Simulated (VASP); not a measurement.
Here is a VASP 6.6.1 calculation.

INCAR

```
SYSTEM = Li
  ALGO = Normal
  EDIFF = 1E-7
  EDIFFG = -0.09
  ENCUT = 880
  GGA = PE
  GGA_COMPAT = .False.
  IBRION = 2
  ISIF = 3
  ISMEAR = 0
  ISYM = -1
  LASPH = .True.
  LCHARG = .False.
  LREAL = .False.
  LWAVE = .False.
  NELM = 120
  NELMIN = 4
  NSW = 50
  PREC = Accurate
  SIGMA = 0.1
```

File KPOINTS:

```
explicit points
9
Reciprocal
  0.16666667   0.16666667   0.25000000 2
  0.16666667   0.16666667   0.75000000 2
  0.16666667   0.50000000   0.25000000 2
  0.16666667   0.50000000   0.75000000 2
  0.16666667   0.83333333   0.25000000 2
  0.16666667   0.83333333   0.75000000 2
  0.50000000   0.16666667   0.25000000 2
  0.50000000   0.16666667   0.75000000 2
  0.50000000   0.50000000   0.25000000 2
```

File POSCAR:

```
Li
1.0
    3.1110021516      0.0000000000      0.0000000000
   -1.5555010758      2.6942068945      0.0000000000
    0.0000000000      0.0000000000      5.0930000000
Li
2
Direct
    0.3333333333      0.6666666667      0.2500000000
    0.6666666667      0.3333333333      0.7500000000
```

Potentials or basis: VASP PAW PBE potentials, release 64 (Li_sv).

Command:

```sh
$ cat potpaw_PBE.64/Li_sv/POTCAR > POTCAR
$ mpirun -np 1 vasp_std > vasp.out
```

(1) Predict the band gap on the k mesh.

Answers

(1) zero (bands 3 and 4 overlap by 0.79 eV).

Caveat: the relaxation stopped at its first step, so nothing moved.

The PBE cell relaxation behind this (2 atoms in its input) took 3 s of wall time on one MPI rank of Intel Xeon 6975P-C (Granite Rapids). The host was shared with other jobs, which can slow a run.
